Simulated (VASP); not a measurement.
# MgCdC4N4 (P-43m) in VASP: a series of runs

MgCdC4N4 is run at these levels: PBE; tasks: single point.

Program: VASP 6.6.1. These are calculated values, not measurements. Logs are shortened: lines on timing, memory, paths and dates and some standing lists are left out, and cuts for length are marked.

### 1 The cell of the first run

Symmetry: P-43m, No. 215, cubic system. Conventional cell: a = 6.265 Å, b = 6.265 Å, c = 6.265 Å, α = 90.00°, β = 90.00°, γ = 90.00°. Mg (site symmetry -43m) has 4 N at 2.04 Å within 2.7 Å. Cd (site symmetry -43m) has 4 C at 2.22 Å within 2.9 Å. Within 1.6 Å of C (site symmetry 3m) lie 1 N at 1.16 Å. N (site symmetry 3m) has 1 C at 1.16 Å within 1.6 Å.

### 2 Single point, PBE

The input, INCAR:

```
  ALGO = Normal
  EDIFF = 1E-6
  ENCUT = 840
  GGA = PE
  GGA_COMPAT = False
  ISIF = 2
  ISMEAR = 0
  LASPH = True
  LCHARG = False
  LREAL = False
  LWAVE = False
  NBANDS = 44
  NELM = 120
  PREC = Accurate
  SIGMA = 0.1
```

The input, KPOINTS:

```
k-points
0
Gamma
  4 4 4
```

The input, POSCAR:

```
MgCdC4N4
1.0
    6.2647184822      0.0000000000      0.0000000000
    0.0000000000      6.2647184822      0.0000000000
    0.0000000000      0.0000000000      6.2647184822
Mg Cd C N
1 1 4 4
Direct
    0.5000000000      0.5000000000      0.5000000000
    0.0000000000      0.0000000000      0.0000000000
    0.2047141825      0.2047141825      0.2047141825
    0.2047141825      0.7952858175      0.7952858175
    0.7952858175      0.2047141825      0.7952858175
    0.7952858175      0.7952858175      0.2047141825
    0.3119660312      0.3119660312      0.3119660312
    0.3119660312      0.6880339688      0.6880339688
    0.6880339688      0.3119660312      0.6880339688
    0.6880339688      0.6880339688      0.3119660312
```

Potentials or basis: VASP PAW PBE potentials, release 64 (Mg_sv, Cd_sv_GW, C, N).

Started as:

```sh
cat potpaw_PBE.64/Mg_sv/POTCAR potpaw_PBE.64/Cd_sv_GW/POTCAR potpaw_PBE.64/C/POTCAR potpaw_PBE.64/N/POTCAR > POTCAR
mpirun -np 1 vasp_std > vasp.out
```

OUTCAR:

```text
EDIFF = 1E-6
   ENCUT = 840
   GGA = PE
   ISIF = 2
   ISMEAR = 0
   LASPH = True
   LREAL = False
   NELM = 120
   PREC = Accurate

 ion  position               nearest neighbor table
   1  0.500  0.500  0.500-
   2  0.000  0.000  0.000-   3 2.22   4 2.22   5 2.22   6 2.22
   3  0.205  0.205  0.205-   7 1.16   2 2.22
   4  0.205  0.795  0.795-   8 1.16   2 2.22
   5  0.795  0.205  0.795-   9 1.16   2 2.22
   6  0.795  0.795  0.205-  10 1.16   2 2.22
   7  0.312  0.312  0.312-   3 1.16
   8  0.312  0.688  0.688-   4 1.16
   9  0.688  0.312  0.688-   5 1.16
  10  0.688  0.688  0.312-   6 1.16

  LATTYP: Found a simple cubic cell.
 ALAT       =     6.2647184822

  Lattice vectors:

 A1 = (   6.2647184822,   0.0000000000,   0.0000000000)
 A2 = (   0.0000000000,   6.2647184822,   0.0000000000)
 A3 = (   0.0000000000,   0.0000000000,   6.2647184822)

Analysis of symmetry for initial positions (statically):
=====================================================================
 Subroutine PRICEL returns:
 Original cell was already a primitive cell.

 Routine SETGRP: Setting up the symmetry group for a
 simple cubic supercell.

 Subroutine GETGRP returns: Found 24 space group operations
 (whereof 24 operations were pure point group operations)
 out of a pool of 48 trial point group operations.

The static configuration has the point symmetry T_d .

Analysis of symmetry for dynamics (positions and initial velocities):
=====================================================================
 Subroutine PRICEL returns:
 Original cell was already a primitive cell.

 Routine SETGRP: Setting up the symmetry group for a
 simple cubic supercell.

 Subroutine GETGRP returns: Found 24 space group operations
 (whereof 24 operations were pure point group operations)
 out of a pool of 48 trial point group operations.

The dynamic configuration has the point symmetry T_d .

 Subroutine INISYM returns: Found 24 space group operations
 (whereof 24 operations are pure point group operations),
 and found     1 'primitive' translations

----------------------------------------------------------------------------------------

                                     Primitive cell

  volume of cell :     245.8695

  direct lattice vectors                    reciprocal lattice vectors
     6.264718482  0.000000000  0.000000000     0.159624092  0.000000000  0.000000000
     0.000000000  6.264718482  0.000000000     0.000000000  0.159624092  0.000000000
     0.000000000  0.000000000  6.264718482     0.000000000  0.000000000  0.159624092

  length of vectors
     6.264718482  6.264718482  6.264718482     0.159624092  0.159624092  0.159624092

  position of ions in fractional coordinates (direct lattice)
     0.500000000  0.500000000  0.500000000
     0.000000000  0.000000000  0.000000000
     0.204714182  0.204714182  0.204714182
     0.204714182  0.795285818  0.795285818
     0.795285818  0.204714182  0.795285818
     0.795285818  0.795285818  0.204714182
     0.311966031  0.311966031  0.311966031
     0.311966031  0.688033969  0.688033969
     0.688033969  0.311966031  0.688033969
     0.688033969  0.688033969  0.311966031

  ion indices of the primitive-cell ions
   primitive index   ion index
                 1           1
                 2           2
                 3           3
                 4           4
                 5           5
                 6           6
                 7           7
                 8           8
                 9           9
                10          10

----------------------------------------------------------------------------------------

 KPOINTS: k-points

Automatic generation of k-mesh.
 Grid dimensions read from file:
 generate k-points for:    4    4    4

 Generating k-lattice:

  Cartesian coordinates                     Fractional coordinates (reciprocal lattice)
     0.039906023  0.000000000  0.000000000     0.250000000  0.000000000  0.000000000
     0.000000000  0.039906023  0.000000000     0.000000000  0.250000000  0.000000000
     0.000000000  0.000000000  0.039906023     0.000000000  0.000000000  0.250000000

  Length of vectors
     0.039906023  0.039906023  0.039906023

  Shift w.r.t. Gamma in fractional coordinates (k-lattice)
     0.000000000  0.000000000  0.000000000

 Subroutine IBZKPT returns following result:
 ===========================================

 Found     10 irreducible k-points:

 Following reciprocal coordinates:
            Coordinates               Weight
  0.000000  0.000000  0.000000      1.000000
  0.250000  0.000000  0.000000      6.000000
  0.500000  0.000000  0.000000      3.000000
  0.250000  0.250000  0.000000     12.000000
  0.500000  0.250000  0.000000     12.000000
  0.500000  0.500000  0.000000      3.000000
  0.250000  0.250000  0.250000      8.000000
  0.500000  0.250000  0.250000     12.000000
  0.500000  0.500000  0.250000      6.000000
  0.500000  0.500000  0.500000      1.000000
   k-points           NKPTS =     10   k-points in BZ     NKDIM =     10   number of bands    NBANDS=     44
   number of dos      NEDOS =    301   number of ions     NIONS =     10
   total plane-waves  NPLWV = 216000
   dimension x,y,z NGX =    60 NGY =   60 NGZ =   60
   dimension x,y,z NGXF=   120 NGYF=  120 NGZF=  120
   ions per type =               1   1   4   4
   NGX,Y,Z   is equivalent  to a cutoff of  15.92, 15.92, 15.92 a.u.
   NGXF,Y,Z  is equivalent  to a cutoff of  31.84, 31.84, 31.84 a.u.
 SYSTEM =  unknown system
   PREC   = accura    normal or accurate (medium, high low for compatibility)
   ISTART =      0    job   : 0-new  1-cont  2-samecut
   ICHARG =      2    charge: 1-file 2-atom 10-const
   ISPIN  =      1    spin polarized calculation?
   LNONCOLLINEAR =      F non collinear calculations
   LSORBIT =      F    spin-orbit coupling
   LASPH  =      T    aspherical Exc in radial PAW
   ENCUT  =  840.0 eV  61.74 Ry    7.86 a.u.  14.80 14.80 14.80*2*pi/ulx,y,z
   NELM   =    120;   NELMIN=  2; NELMDL= -5     # of ELM steps
   EDIFF  = 0.1E-05   stopping-criterion for ELM
   LREAL  =      F    real-space projection
   EDIFFG = 0.1E-04   stopping-criterion for IOM
   NSW    =      0    number of steps for IOM
   IBRION =     -1    ionic relax: 0-MD 1-quasi-New 2-CG
   NFREE  =      0    steps in history (QN), initial steepest desc. (CG)
   ISIF   =      2    stress and relaxation
   ISYM   =      2    0-nonsym 1-usesym 2-fastsym
   POTIM  = 0.5000    time-step for ionic-motion
   TEBEG  =    0.0;   TEEND  =   0.0 temperature during run
   PSTRESS=    0.0 pullay stress
   NELECT =      66.0000    total number of electrons
   NUPDOWN=      -1.0000    fix difference up-down
   EMIN   =  10.00;   EMAX   =-10.00  energy-range for DOS
   EFERMI =   0.00;   METHOD = LEGACY
   ISMEAR =     0;   SIGMA  =   0.10  broadening in eV -4-tet -1-fermi 0-gaus
   EFERMI_NEDOS =   21; number of points for ismear=-14 and -15
   IALGO  =     38    algorithm
   IMIX   =      4    mixing-type and parameters
     AMIX     =   0.40;   BMIX     =  1.00
     AMIX_MAG =   1.60;   BMIX_MAG =  1.00
  volume/ion in A,a.u.               =      24.59       165.92
  Fermi-wavevector in a.u.,A,eV,Ry     =   1.056058  1.995661 15.174023  1.115259
  Thomas-Fermi vector in A             =   2.191280
   LORBIT       =      0    0 simple, 1 ext, 2 COOP (PROOUT), +10 PAW based schemes
   GGA     = PE    functional components
   LHFCALC =     F    Hartree Fock is set to
   AEXX    =    0.0000 exact exchange contribution
   IVDW    =     0    specifies the selected vdW correction
   LEPSILON=     F    determine dielectric tensor
   LRPA    =     F    only Hartree local field effects (RPA)
 non-spin polarized calculation
 Gauss-broadening in eV      SIGMA  =   0.10
  energy-cutoff  :      840.00
  volume of cell :      245.87
 maximum number of plane-waves:     13704
 NGX is ok and might be reduce to    60

 number of electron      66.0000002 magnetization

 Free energy of the ion-electron system (eV)
  ---------------------------------------------------
  ext. energy  EPLUGINS =         0.00000000
  ---------------------------------------------------
  free energy    TOTEN  =       -71.94266908 eV

  energy without entropy =      -71.94266908  energy(sigma->0) =      -71.94266908

 E-fermi :  -3.5123     XC(G=0):  -6.4827

 val. band max:       -4.2065993974   @ k =   0.5000   0.5000   0.0000
 cond. band min:       1.9396615685   @ k =   0.0000   0.0000   0.0000
 fundamental gap:      6.1462609659
 Fermi energy:        -3.5123223432

 k-point     1 :       0.0000    0.0000    0.0000
  band No.  band energies     occupation
      1    -103.1479      2.00000
      2     -75.9129      2.00000
      3     -64.2039      2.00000
      4     -64.2039      2.00000
      5     -64.2039      2.00000
      6     -42.6737      2.00000
[... 36 lines left out ...]
     43       4.4634      0.00000
     44       6.6484      0.00000

 k-point     2 :       0.2500    0.0000    0.0000
  band No.  band energies     occupation
      1    -103.1479      2.00000
      2     -75.9128      2.00000
      3     -64.2039      2.00000
      4     -64.2039      2.00000
      5     -64.2039      2.00000
      6     -42.6737      2.00000
[... 36 lines left out ...]
     43       4.4862      0.00000
     44       5.6222      0.00000

 k-point     3 :       0.5000    0.0000    0.0000
  band No.  band energies     occupation
      1    -103.1479      2.00000
      2     -75.9128      2.00000
      3     -64.2039      2.00000
      4     -64.2039      2.00000
      5     -64.2039      2.00000
      6     -42.6737      2.00000
[... 36 lines left out ...]
     43       4.5359      0.00000
     44       4.5585      0.00000

 k-point     4 :       0.2500    0.2500    0.0000
  band No.  band energies     occupation
      1    -103.1480      2.00000
      2     -75.9129      2.00000
      3     -64.2039      2.00000
      4     -64.2039      2.00000
      5     -64.2039      2.00000
      6     -42.6737      2.00000
[... 36 lines left out ...]
     43       4.4801      0.00000
     44       5.7482      0.00000

 k-point     5 :       0.5000    0.2500    0.0000
  band No.  band energies     occupation
      1    -103.1479      2.00000
      2     -75.9129      2.00000
      3     -64.2039      2.00000
      4     -64.2039      2.00000
      5     -64.2039      2.00000
      6     -42.6737      2.00000
[... 36 lines left out ...]
     43       4.6560      0.00000
     44       4.7082      0.00000

 k-point     6 :       0.5000    0.5000    0.0000
  band No.  band energies     occupation
      1    -103.1479      2.00000
      2     -75.9129      2.00000
      3     -64.2039      2.00000
      4     -64.2039      2.00000
      5     -64.2039      2.00000
      6     -42.6737      2.00000
[... 36 lines left out ...]
     43       5.0254      0.00000
     44       5.3331      0.00000

 k-point     7 :       0.2500    0.2500    0.2500
  band No.  band energies     occupation
      1    -103.1479      2.00000
      2     -75.9128      2.00000
      3     -64.2039      2.00000
      4     -64.2039      2.00000
      5     -64.2039      2.00000
      6     -42.6737      2.00000
[... 36 lines left out ...]
     43       4.4298      0.00000
     44       5.7642      0.00000

 k-point     8 :       0.5000    0.2500    0.2500
  band No.  band energies     occupation
      1    -103.1479      2.00000
      2     -75.9128      2.00000
      3     -64.2039      2.00000
      4     -64.2039      2.00000
      5     -64.2039      2.00000
      6     -42.6737      2.00000
[... 36 lines left out ...]
     43       4.7406      0.00000
     44       4.8723      0.00000

 k-point     9 :       0.5000    0.5000    0.2500
  band No.  band energies     occupation
      1    -103.1479      2.00000
      2     -75.9129      2.00000
      3     -64.2039      2.00000
      4     -64.2039      2.00000
      5     -64.2039      2.00000
      6     -42.6737      2.00000
[... 36 lines left out ...]
     43       5.0609      0.00000
     44       5.2094      0.00000

 k-point    10 :       0.5000    0.5000    0.5000
  band No.  band energies     occupation
      1    -103.1480      2.00000
      2     -75.9130      2.00000
      3     -64.2039      2.00000
      4     -64.2039      2.00000
      5     -64.2039      2.00000
      6     -42.6738      2.00000
[... 36 lines left out ...]
     43       5.0055      0.00000
     44       5.0055      0.00000

------------------------ aborting loop because EDIFF is reached ----------------------------------------

  FORCE on cell =-STRESS in cart. coord.  units (eV):
  Direction    XX          YY          ZZ          XY          YZ          ZX
  --------------------------------------------------------------------------------------
  -------------------------------------------------------------------------------------
  Total        0.9541899      0.9541899      0.9541899     -0.0000000     -0.0000000     -0.0000000
  in kB        6.2178567      6.2178567      6.2178567     -0.0000000     -0.0000000     -0.0000000
  external PRESSURE =       6.2178567 kB  Pullay stress =       0.0000000 kB

 VOLUME and BASIS-vectors are now :
 -----------------------------------------------------------------------------
  energy-cutoff  :      840.00
  volume of cell :      245.87
      direct lattice vectors                 reciprocal lattice vectors
     6.264718482  0.000000000  0.000000000     0.159624092  0.000000000  0.000000000
     0.000000000  6.264718482  0.000000000     0.000000000  0.159624092  0.000000000
     0.000000000  0.000000000  6.264718482     0.000000000  0.000000000  0.159624092

 POSITION                                       TOTAL-FORCE (eV/Angst)
 -----------------------------------------------------------------------------------
      3.13236      3.13236      3.13236        -0.000000     -0.000000     -0.000000
      0.00000      0.00000      0.00000        -0.000000     -0.000000     -0.000000
      1.28248      1.28248      1.28248        -0.234700     -0.234700     -0.234700
      1.28248      4.98224      4.98224        -0.234700      0.234700      0.234700
      4.98224      1.28248      4.98224         0.234700     -0.234700      0.234700
      4.98224      4.98224      1.28248         0.234700      0.234700     -0.234700
      1.95438      1.95438      1.95438         0.209762      0.209762      0.209762
      1.95438      4.31034      4.31034         0.209762     -0.209762     -0.209762
      4.31034      1.95438      4.31034        -0.209762      0.209762     -0.209762
      4.31034      4.31034      1.95438        -0.209762     -0.209762      0.209762
 -----------------------------------------------------------------------------------
    total drift:                                0.000000      0.000000     -0.000000

  FREE ENERGIE OF THE ION-ELECTRON SYSTEM (eV)
  ---------------------------------------------------
  free  energy   TOTEN  =       -71.9426690843 eV

  energy  without entropy=      -71.9426690843  energy(sigma->0) =      -71.94266908
```

It took 2.5 min on 1 thread of Intel Xeon 6975P-C (Granite Rapids), shared host; peak memory 0.65 GiB.

Results:

| Quantity | Value |
| --- | --- |
| Free energy | -71.9427 eV |
| Pressure | 0.6 GPa |
| Largest force | 0.407 eV/Å |
| Band gap on the k mesh | 6.15 eV (least direct gap 6.28 eV) |

Forces on the atoms (eV/Å):
```
Mg   0.000  0.000  0.000
Cd   0.000  0.000  0.000
C   -0.235 -0.235 -0.235
C   -0.235  0.235  0.235
C    0.235 -0.235  0.235
C    0.235  0.235 -0.235
N    0.210  0.210  0.210
N    0.210 -0.210 -0.210
N   -0.210  0.210 -0.210
N   -0.210 -0.210  0.210
```

[end of part 1 of 3]
